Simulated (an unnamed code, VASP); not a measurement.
# One calculation of AlNi, two programs

```
Al Ni
1.0
     2.89308    0.00000    0.00000
     0.00000    2.89308    0.00000
     0.00000    0.00000    2.89308
Al Ni
1 1
Direct
  0.00000 0.00000 0.00000
  0.59978 0.59978 0.59978
```

Alike in both runs: task single point; functional PBE; k mesh 20 × 20 × 20; occupations gaussian, width 0.15 eV; no spin polarisation; Hubbard terms Ni d U = 5.0 eV.

|  | VASP | unnamed code |
| --- | --- | --- |
| version | VASP 6.6.1 | unnamed code |
| potentials or method | VASP PAW PBE potentials, release 64 (Al, Ni) | scalar-relativistic, plane waves, PAW |
| plane-wave cutoff (eV) | 600 | 420 |
| valence electrons in the cell | 13 | 21 |

```csv
,VASP,unnamed code,unnamed code less VASP
gap on the k mesh at the Fermi level (eV),none,none,-
pressure (GPa),10.5,16.0,+5.54
"traceless stress, the component that is largest in VASP (GPa)",12.46,13.05,+0.596
rms of the force components (eV/Å),2.360,2.528,+0.1683
```

The programs project onto different local orbitals, so the same U acts differently, and such runs can settle in different states. Atom by atom the forces differ by 0.168 eV/Å (rms over components). A gap of «none» marks a metal or a gap that the smearing closes. VASP's potentials hold 13 valence electrons a cell and the unnamed code's 21, so a difference there can come from the potentials and not from the codes. The unnamed code's warnings: filled band counts differ across k points.

Time and hardware:

- unnamed code: 12 s of wall time on 1 thread of an AMD EPYC 9R45 (Zen 5), started by `dft run input.yaml --threads 1 --pin off --max-ram 2560MiB --backend cpu --events-out ev --progress --plain --runs-dir out`.

Each run was timed once on a host shared with other jobs, which can slow it. A run may also have computed things that aren't shown. The unnamed code was a development build. These times show the scale of the cost.
